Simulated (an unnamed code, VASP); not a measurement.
# Two plane-wave programs on Ti

```xyz
1
Lattice="0.0000 2.0563 2.0563 2.0563 0.0000 2.0563 2.0563 2.0563 0.0000" Properties=species:S:1:pos:R:3 pbc="T T T"
Ti    0.0000    0.0000    0.0000
```

Alike in both runs: functional PBE; k mesh 18 × 18 × 18; occupations gaussian, width 0.1 eV; no spin polarisation.

The unnamed code relaxed the structure, and its values are those at the end. VASP's run is a single point on that final structure, the one shown.

```csv
,VASP,unnamed code
version,VASP 6.6.1,unnamed code
potentials or method,"VASP PAW PBE potentials, release 64 (Ti_sv)","scalar-relativistic, plane waves, PAW"
plane-wave cutoff (eV),520,420
valence electrons in the cell,12,12
```

|  | VASP | unnamed code | unnamed code less VASP |
| --- | --- | --- | --- |
| gap on the k mesh at the Fermi level (eV) | none | none | - |
| pressure (GPa) | -0.3 | 0.0 | +0.27 |

A gap of «none» marks a metal or a gap that the smearing closes. The functional is the same, so the differences come from potentials, cutoffs and numerics.

Cost of the runs:

- unnamed code: 22 s of wall time on 1 thread of an Arm Neoverse N1, started by `dft run input.yaml --threads 1 --pin off --max-ram 1331MiB --backend cpu --events-out ev --progress --plain --runs-dir out`.

Each run was timed once on a host shared with other jobs, which can slow it. The unnamed code's time covers its whole relaxation, of 5 steps. The unnamed code was a development build. These times show the scale of the cost.
